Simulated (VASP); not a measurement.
Set up this calculation in VASP 6.6.1, as the native input.

* Task: single point
* Functional: LDA
* Potentials or basis: VASP PAW LDA potentials, release 64 (Cd, Se)
* Cutoff: 500 eV
* k mesh: 12 × 12 × 12
* Occupations: gaussian, width 0.02 eV
* Spin: no spin polarisation
* Dipole correction: no
* Further INCAR settings: ALGO = Normal; EDIFF = 1e-06; NBANDS = 16

The structure of CdSe lies in POSCAR:

```
CdSe
1.0
    0.0000000000      2.8739580000      2.8739580000
    2.8739580000      0.0000000000      2.8739580000
    2.8739580000      2.8739580000      0.0000000000
Cd Se
1 1
Direct
    0.0173976098      0.0173976098     -0.0173976098
    0.5000000000      0.5000000000      0.5000000000
```

These files were run (other wordings do the same):

INCAR

```
PREC = Accurate
ENCUT = 500
EDIFF = 1E-6
ISMEAR = 0
SIGMA = 0.02
LREAL = F
LASPH = T
NELM = 120
ALGO = Normal
ISIF = 2
LWAVE = F
LCHARG = T
LELF = T
LVHAR = T
NBANDS = 16
GGA_COMPAT = F
```

KPOINTS

```
Automatic mesh
0
Gamma
  12 12 12
```

Potentials or basis: VASP PAW LDA potentials, release 64 (Cd, Se).

Command:

```bash
$ cat potpaw_LDA.64/Cd/POTCAR potpaw_LDA.64/Se/POTCAR > POTCAR
$ mpirun -np 1 vasp_std > vasp.out
```

Results of the run:

| Quantity | Value |
| --- | --- |
| Pressure | -5.4 GPa |
| Largest force | 0.085 eV/Å |
| Band gap on the k mesh | zero (bands 9 and 10 overlap by 0.59 eV) |

Caveat: the cell stands under tension; semilocal functionals underestimate gaps, and a narrow one can read as zero.

Wall time 3.1 min on 1 thread of Intel Xeon 8259CL (shared host), peak memory 0.25 GiB.
